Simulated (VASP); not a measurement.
# Tl8HCl8 (a cell with a defect) in VASP: further runs

Tl8HCl8 (a cell with a defect) is run at these levels: PBE; tasks: single point.

Program: VASP 6.6.1. These are calculated values, not measurements. Logs are shortened: lines on timing, memory, paths and dates and some standing lists are left out, and cuts for length are marked.

### Step 1. The cell of the first run

The cell holds a defect, 17 atoms: a = 7.795 Å, b = 7.795 Å, c = 7.795 Å, α = 90.00°, β = 90.00°, γ = 90.00°.

### Step 2. Single point, PBE (with an interstitial atom, then relaxed in part)

INCAR reads:

```
PREC = Accurate ; ENCUT = 520
EDIFF = 1E-6 ; ISMEAR = 0
SIGMA = 0.02 ; LREAL = Auto
LASPH = True ; NELM = 80
ALGO = Normal ; ISIF = 2
LWAVE = False ; LCHARG = False
GGA = PE ; NELECT = 162.0
NBANDS = 94
```

KPOINTS reads:

```
Automatic mesh
0
Gamma
  2 2 2
  0.5 0.5 0.5
```

POSCAR reads:

```
Tl8HCl8
1.0
    0.0000000000      0.0000000000      7.7949666903
   -7.7949666903      0.0000000000      0.0000000000
    0.0000000000     -7.7949666903      0.0000000000
Tl Cl H
8 8 1
Direct
    0.0437750340      0.4999818092      0.0059468592
    0.5439019692      0.5000347702     -0.0144919518
    0.0441473192      0.5000239246      0.4968134972
    0.5443966272      0.4999944663      0.4771028835
   -0.2337931331      1.0000096980     -0.0084394490
    0.3192112101      1.0000155972     -0.0083458885
    0.0433042236      1.0000273049      0.6000288054
    0.5430901566      0.9999774846      0.4537387706
    0.2863209745      0.2705701208      0.2592197162
    0.8020801239      0.2704073463      0.2588829134
    0.3059407034      0.2762963794      0.7242509825
    0.7820359322      0.2764480033      0.7243489720
    0.2863353468      0.7294066244      0.2591640357
    0.8020765025      0.7296379810      0.2589073678
    0.3059853097      0.7238010136      0.7241857797
    0.7820604960      0.7235657467      0.7243638111
    0.0425179166      0.0000221472      0.9279141960
```

Potentials or basis: VASP PAW PBE potentials, release 64 (Tl_d, Cl, H).

Command:

```console
$ cat potpaw_PBE.64/Tl_d/POTCAR potpaw_PBE.64/Cl/POTCAR potpaw_PBE.64/H/POTCAR > POTCAR
$ mpirun -np 1 vasp_std > vasp.out
```

OUTCAR:

```text
PREC = Accurate
   ENCUT = 520
   EDIFF = 1E-6
   ISMEAR = 0
   LREAL = Auto
   LASPH = True
   NELM = 80
   ISIF = 2
   GGA = PE
   NELECT = 162.0

 ion  position               nearest neighbor table
   1  0.044  0.500  0.006-  10 3.26  14 3.26  13 3.27   9 3.27   3 3.83   2 3.90   2 3.90   3 3.97

   2  0.544  0.500  0.986-  16 3.26  12 3.26  11 3.26  15 3.26   4 3.83   1 3.90   1 3.90   4 3.96

   3  0.044  0.500  0.497-   9 3.19  13 3.19  14 3.19  10 3.19  11 3.22  15 3.22  16 3.22  12 3.22
                             1 3.83   4 3.90   4 3.90   1 3.97   7 3.98   7 3.98
   4  0.544  0.500  0.477-   9 3.18  13 3.18  10 3.18  14 3.18  12 3.19  16 3.19  15 3.19  11 3.19
                             2 3.83   3 3.90   8 3.90   8 3.90   3 3.90   2 3.96
   5  0.766  0.000  0.992-  17 2.21  14 2.98  10 2.98  16 3.00  12 3.00   6 3.48   7 3.74   8 4.00

   6  0.319  0.000  0.992-  17 2.21  13 2.98   9 2.98  15 3.00  11 3.00   5 3.48   7 3.73   8 4.00

   7  0.043  0.000  0.600-  12 3.12  16 3.12  15 3.12  11 3.13   6 3.73   5 3.74   3 3.98   3 3.98
                             8 4.06   8 4.06
   8  0.543  1.000  0.454-   9 3.28  13 3.28  14 3.29  10 3.29   4 3.90   4 3.90   5 4.00   6 4.00
                             7 4.06   7 4.06
   9  0.286  0.271  0.259-   6 2.98   4 3.18   3 3.19   1 3.27   8 3.28
  10  0.802  0.270  0.259-   5 2.98   4 3.18   3 3.19   1 3.26   8 3.29
  11  0.306  0.276  0.724-   6 3.00   7 3.13   4 3.19   3 3.22   2 3.26
  12  0.782  0.276  0.724-   5 3.00   7 3.12   4 3.19   3 3.22   2 3.26
  13  0.286  0.729  0.259-   6 2.98   4 3.18   3 3.19   1 3.27   8 3.28
  14  0.802  0.730  0.259-   5 2.98   4 3.18   3 3.19   1 3.26   8 3.29
  15  0.306  0.724  0.724-   6 3.00   7 3.12   4 3.19   3 3.22   2 3.26
  16  0.782  0.724  0.724-   5 3.00   7 3.12   4 3.19   3 3.22   2 3.26
  17  0.043  0.000  0.928-   5 2.21   6 2.21

  LATTYP: Found a simple cubic cell.
 ALAT       =     7.7949666903

  Lattice vectors:

 A1 = (   0.0000000000,   0.0000000000,   7.7949666903)
 A2 = (  -7.7949666903,   0.0000000000,   0.0000000000)
 A3 = (   0.0000000000,  -7.7949666903,   0.0000000000)

Analysis of symmetry for initial positions (statically):
=====================================================================
 Subroutine PRICEL returns:
 Original cell was already a primitive cell.

 Routine SETGRP: Setting up the symmetry group for a
 simple cubic supercell.

 Subroutine GETGRP returns: Found  1 space group operations
 (whereof  1 operations were pure point group operations)
 out of a pool of 48 trial point group operations.

The static configuration has the point symmetry C_1 .

Analysis of symmetry for dynamics (positions and initial velocities):
=====================================================================
 Subroutine PRICEL returns:
 Original cell was already a primitive cell.

 Routine SETGRP: Setting up the symmetry group for a
 simple cubic supercell.

 Subroutine GETGRP returns: Found  1 space group operations
 (whereof  1 operations were pure point group operations)
 out of a pool of 48 trial point group operations.

The dynamic configuration has the point symmetry C_1 .

 Subroutine INISYM returns: Found  1 space group operations
 (whereof  1 operations are pure point group operations),
 and found     1 'primitive' translations

----------------------------------------------------------------------------------------

                                     Primitive cell

  volume of cell :     473.6339

  direct lattice vectors                    reciprocal lattice vectors
     0.000000000  0.000000000  7.794966690     0.000000000  0.000000000  0.128287912
    -7.794966690  0.000000000  0.000000000    -0.128287912  0.000000000  0.000000000
     0.000000000 -7.794966690  0.000000000     0.000000000 -0.128287912  0.000000000

  length of vectors
     7.794966690  7.794966690  7.794966690     0.128287912  0.128287912  0.128287912

  position of ions in fractional coordinates (direct lattice)
     0.043775034  0.499981809  0.005946859
     0.543901969  0.500034770  0.985508048
     0.044147319  0.500023925  0.496813497
     0.544396627  0.499994466  0.477102884
     0.766206867  0.000009698  0.991560551
     0.319211210  0.000015597  0.991654111
[... 9 lines left out ...]
     0.782060496  0.723565747  0.724363811
     0.042517917  0.000022147  0.927914196

  ion indices of the primitive-cell ions
   primitive index   ion index
                 1           1
                 2           2
                 3           3
                 4           4
                 5           5
                 6           6
[... 9 lines left out ...]
                16          16
                17          17

----------------------------------------------------------------------------------------

 KPOINTS: Automatic mesh

Automatic generation of k-mesh.
 Grid dimensions read from file:
 generate k-points for:    2    2    2

 Generating k-lattice:

  Cartesian coordinates                     Fractional coordinates (reciprocal lattice)
     0.000000000  0.000000000  0.064143956     0.500000000  0.000000000  0.000000000
    -0.064143956  0.000000000  0.000000000     0.000000000  0.500000000  0.000000000
     0.000000000 -0.064143956  0.000000000     0.000000000  0.000000000  0.500000000

  Length of vectors
     0.064143956  0.064143956  0.064143956

  Shift w.r.t. Gamma in fractional coordinates (k-lattice)
     0.500000000  0.500000000  0.500000000

 Subroutine IBZKPT returns following result:
 ===========================================

 Found      4 irreducible k-points:

 Following reciprocal coordinates:
            Coordinates               Weight
  0.250000  0.250000  0.250000      2.000000
 -0.250000  0.250000  0.250000      2.000000
 -0.250000 -0.250000  0.250000      2.000000
  0.250000 -0.250000  0.250000      2.000000
   k-points           NKPTS =      4   k-points in BZ     NKDIM =      4   number of bands    NBANDS=     94
   number of dos      NEDOS =    301   number of ions     NIONS =     17
   total plane-waves  NPLWV = 216000
   dimension x,y,z NGX =    60 NGY =   60 NGZ =   60
   dimension x,y,z NGXF=   120 NGYF=  120 NGZF=  120
   ions per type =               8   8   1
   NGX,Y,Z   is equivalent  to a cutoff of  12.80, 12.80, 12.80 a.u.
   NGXF,Y,Z  is equivalent  to a cutoff of  25.59, 25.59, 25.59 a.u.
 SYSTEM =  unknown system
   PREC   = accura    normal or accurate (medium, high low for compatibility)
   ISTART =      0    job   : 0-new  1-cont  2-samecut
   ICHARG =      2    charge: 1-file 2-atom 10-const
   ISPIN  =      1    spin polarized calculation?
   LNONCOLLINEAR =      F non collinear calculations
   LSORBIT =      F    spin-orbit coupling
   LASPH  =      T    aspherical Exc in radial PAW
   ENCUT  =  520.0 eV  38.22 Ry    6.18 a.u.  14.49 14.49 14.49*2*pi/ulx,y,z
   NELM   =     80;   NELMIN=  2; NELMDL= -5     # of ELM steps
   EDIFF  = 0.1E-05   stopping-criterion for ELM
   LREAL  =      T    real-space projection
   EDIFFG = 0.1E-04   stopping-criterion for IOM
   NSW    =      0    number of steps for IOM
   IBRION =     -1    ionic relax: 0-MD 1-quasi-New 2-CG
   NFREE  =      0    steps in history (QN), initial steepest desc. (CG)
   ISIF   =      2    stress and relaxation
   ISYM   =      2    0-nonsym 1-usesym 2-fastsym
   POTIM  = 0.5000    time-step for ionic-motion
   TEBEG  =    0.0;   TEEND  =   0.0 temperature during run
   PSTRESS=    0.0 pullay stress
   NELECT =     162.0000    total number of electrons
   NUPDOWN=      -1.0000    fix difference up-down
   EMIN   =  10.00;   EMAX   =-10.00  energy-range for DOS
   EFERMI =   0.00;   METHOD = LEGACY
   ISMEAR =     0;   SIGMA  =   0.02  broadening in eV -4-tet -1-fermi 0-gaus
   EFERMI_NEDOS =   21; number of points for ismear=-14 and -15
   IALGO  =     38    algorithm
   IMIX   =      4    mixing-type and parameters
     AMIX     =   0.40;   BMIX     =  1.00
     AMIX_MAG =   1.60;   BMIX_MAG =  1.00
  volume/ion in A,a.u.               =      27.86       188.01
  Fermi-wavevector in a.u.,A,eV,Ry     =   1.144895  2.163537 17.834300  1.310784
  Thomas-Fermi vector in A             =   2.281585
   LORBIT       =      0    0 simple, 1 ext, 2 COOP (PROOUT), +10 PAW based schemes
   GGA     = PE    functional components
   LHFCALC =     F    Hartree Fock is set to
   AEXX    =    0.0000 exact exchange contribution
   IVDW    =     0    specifies the selected vdW correction
   LEPSILON=     F    determine dielectric tensor
   LRPA    =     F    only Hartree local field effects (RPA)
 non-spin polarized calculation
 Gauss-broadening in eV      SIGMA  =   0.02
  energy-cutoff  :      520.00
  volume of cell :      473.63
 maximum number of plane-waves:     12728
 NGX is ok and might be reduce to    60

 number of electron     161.9999981 magnetization

 Free energy of the ion-electron system (eV)
  ---------------------------------------------------
  ext. energy  EPLUGINS =         0.00000000
  ---------------------------------------------------
  free energy    TOTEN  =       -46.26678781 eV

  energy without entropy =      -46.26678781  energy(sigma->0) =      -46.26678781

 E-fermi :   3.0882     XC(G=0):  -8.9302

 val. band max:        2.9854219418   @ k =   0.2500  -0.2500   0.2500
 cond. band min:       5.4833186872   @ k =  -0.2500   0.2500   0.2500
 fundamental gap:      2.4978967454
 Fermi energy:         3.0882170211

 k-point     1 :       0.2500    0.2500    0.2500
  band No.  band energies     occupation
      1     -11.5103      2.00000
      2     -11.3787      2.00000
      3     -11.3236      2.00000
      4     -11.2987      2.00000
      5     -11.2386      2.00000
      6     -11.2088      2.00000
[... 85 lines left out ...]
     92       7.2277      0.00000
     93       7.6330      0.00000

 k-point     2 :      -0.2500    0.2500    0.2500
  band No.  band energies     occupation
      1     -11.5104      2.00000
      2     -11.3785      2.00000
      3     -11.3237      2.00000
      4     -11.2986      2.00000
      5     -11.2386      2.00000
      6     -11.2088      2.00000
[... 85 lines left out ...]
     92       7.2277      0.00000
     93       7.6293      0.00000

 k-point     3 :      -0.2500   -0.2500    0.2500
  band No.  band energies     occupation
      1     -11.5104      2.00000
      2     -11.3785      2.00000
      3     -11.3238      2.00000
      4     -11.2985      2.00000
      5     -11.2386      2.00000
      6     -11.2087      2.00000
[... 85 lines left out ...]
     92       7.2278      0.00000
     93       7.6294      0.00000

 k-point     4 :       0.2500   -0.2500    0.2500
  band No.  band energies     occupation
      1     -11.5103      2.00000
      2     -11.3787      2.00000
      3     -11.3236      2.00000
      4     -11.2986      2.00000
      5     -11.2386      2.00000
      6     -11.2087      2.00000
[... 85 lines left out ...]
     92       7.2275      0.00000
     93       7.6332      0.00000
 [bands above 93 left out]

------------------------ aborting loop because EDIFF is reached ----------------------------------------

  FORCE on cell =-STRESS in cart. coord.  units (eV):
  Direction    XX          YY          ZZ          XY          YZ          ZX
  --------------------------------------------------------------------------------------
  -------------------------------------------------------------------------------------
  Total       16.4354205     15.1657747     12.2756988      0.0005500     -0.0176116      0.0008407
  in kB       55.5966485     51.3017749     41.5254184      0.0018606     -0.0595754      0.0028437
  external PRESSURE =      49.4746139 kB  Pullay stress =       0.0000000 kB

 VOLUME and BASIS-vectors are now :
 -----------------------------------------------------------------------------
  energy-cutoff  :      520.00
  volume of cell :      473.63
      direct lattice vectors                 reciprocal lattice vectors
     0.000000000  0.000000000  7.794966690     0.000000000  0.000000000  0.128287912
    -7.794966690  0.000000000  0.000000000    -0.128287912  0.000000000  0.000000000
     0.000000000 -7.794966690  0.000000000     0.000000000 -0.128287912  0.000000000

 POSITION                                       TOTAL-FORCE (eV/Angst)
 -----------------------------------------------------------------------------------
     -3.89734     -0.04636      0.34122         0.000059     -0.000260      0.001149
     -3.89775     -7.68200      4.23970         0.000169     -0.002246     -0.000719
     -3.89767     -3.87264      0.34413         0.000122     -0.000379      0.001120
     -3.89744     -3.71900      4.24355         0.000013     -0.000143     -0.000008
     -0.00008     -7.72918      5.97256        -0.000157     -0.001867      0.000465
     -0.00012     -7.72991      2.48824        -0.000117     -0.002052     -0.001803
[... 9 lines left out ...]
     -5.64017     -5.64639      6.09614         0.003845     -0.006235     -0.006359
     -0.00017     -7.23306      0.33143        -0.000025     -0.002507     -0.000421
 -----------------------------------------------------------------------------------
    total drift:                                0.000749      0.003659      0.002688

  FREE ENERGIE OF THE ION-ELECTRON SYSTEM (eV)
  ---------------------------------------------------
  free  energy   TOTEN  =       -46.2667878089 eV

  energy  without entropy=      -46.2667878089  energy(sigma->0) =      -46.26678781
```

It took 6.2 min on 1 thread of Intel Xeon Platinum 8259CL at 2.50GHz (Skylake/Cascade Lake), shared host; peak memory 0.53 GiB.

Results:

- Free energy: -46.2668 eV
- Largest force: 0.010 eV/Å

Forces in eV/Å, atoms in the order of the input:
```
Tl   0.000  0.000  0.001
Tl   0.000 -0.002 -0.001
Tl   0.000  0.000  0.001
Tl   0.000  0.000  0.000
Tl   0.000 -0.002  0.000
Tl   0.000 -0.002 -0.002
Tl   0.000  0.006  0.001
Tl   0.000  0.000  0.002
Cl  -0.001  0.007  0.004
Cl  -0.001  0.006 -0.004
Cl  -0.003 -0.004  0.005
Cl  -0.004 -0.006 -0.007
Cl   0.001  0.007  0.004
Cl   0.001  0.006 -0.004
Cl   0.003 -0.004  0.005
Cl   0.004 -0.006 -0.006
H    0.000 -0.003  0.000
```

Caveat: the cell carries a net charge on a neutralising background, which shifts energy and pressure; the cell differs from its parent crystal (with an interstitial atom, then relaxed in part); the cell is charged against a uniform background, so pressure and absolute levels hang on convention; spin-orbit coupling is left out, which moves the levels of the heavy elements.

### Step 3. Single point, PBE

INCAR reads:

```
SYSTEM = Tl8HCl8
ALGO = Normal
EDIFF = 1E-6
ENCUT = 520
GGA = PE
ISIF = 2
ISMEAR = 0
LASPH = .True.
LCHARG = .True.
LELF = .True.
LREAL = Auto
LVHAR = .True.
LWAVE = .False.
NBANDS = 94
NELECT = 162.0
NELM = 100
PREC = Accurate
SIGMA = 0.02
```

KPOINTS is that of step 2.

POSCAR reads:

```
Tl8HCl8
1.0
    0.0000000000      0.0000000000      7.7949666903
   -7.7949666903      0.0000000000      0.0000000000
    0.0000000000     -7.7949666903      0.0000000000
Tl Cl H
8 8 1
Direct
    0.0002354083      0.4999691666      0.0143395096
    0.5003623691      0.5000221495     -0.0060993205
    0.0006076998      0.5000112451      0.5052061358
    0.5008570473      0.4999818671      0.4854955961
   -0.2773328079      0.9999970891     -0.0000468251
    0.2756716078      1.0000029904      0.0000468251
   -0.0002354083      1.0000146646      0.6084214582
    0.4995505632      0.9999648888      0.4621314167
    0.2427814095      0.2705574102      0.2676124329
    0.7585405089      0.2703947411      0.2672755488
    0.2624011213      0.2762836694      0.7326436695
    0.7384962924      0.2764353057      0.7327416815
    0.2427957777      0.7293940085      0.2675567559
    0.7585369168      0.7296253116      0.2673000518
    0.2624456372      0.7237883399      0.7325784993
    0.7385209237      0.7235530598      0.7327564346
   -0.0010216849      0.0000094933      0.9363068875
```

Potentials or basis: VASP PAW PBE potentials, release 64 (Tl_d, Cl, H).

Command:

```console
$ cat potpaw_PBE.64/Tl_d/POTCAR potpaw_PBE.64/Cl/POTCAR potpaw_PBE.64/H/POTCAR > POTCAR
$ mpirun -np 1 vasp_std > vasp.out
```

It took 5.7 min on 1 thread of Intel Xeon Platinum 8259CL at 2.50GHz (Skylake/Cascade Lake), shared host; peak memory 0.52 GiB.

Results (log left out):

- Free energy: -46.2670 eV
- Largest force: 0.010 eV/Å

Forces in eV/Å, atoms in the order of the input:
```
Tl   0.000 -0.002  0.000
Tl   0.000 -0.002 -0.002
Tl   0.000  0.002  0.001
Tl   0.000  0.001  0.000
Tl   0.000 -0.002  0.002
Tl   0.000 -0.002  0.000
Tl   0.000  0.005  0.000
Tl   0.000 -0.003  0.000
Cl  -0.001  0.007  0.004
Cl  -0.002  0.007 -0.005
Cl  -0.002 -0.005  0.007
Cl  -0.003 -0.006 -0.007
Cl   0.001  0.007  0.004
Cl   0.002  0.007 -0.005
Cl   0.003 -0.005  0.007
Cl   0.003 -0.006 -0.007
H    0.000 -0.002  0.000
```

Levels at points of the mesh, in eV from the Fermi level:
| k point | band 77 | band 78 | band 79 | band 80 | band 81 | band 82 | band 83 | band 84 | band 85 | band 86 |
| --- | --- | --- | --- | --- | --- | --- | --- | --- | --- | --- |
| (0.25, 0.25, 0.25) | -1.48 | -1.34 | -1.20 | -0.93 | -0.11 | 2.38 | 2.65 | 2.67 | 2.99 | 3.06 |

Caveat: the cell carries a net charge on a neutralising background, which shifts energy and pressure; the cell is charged against a uniform background, so pressure and absolute levels hang on convention; spin-orbit coupling is left out, which moves the levels of the heavy elements.
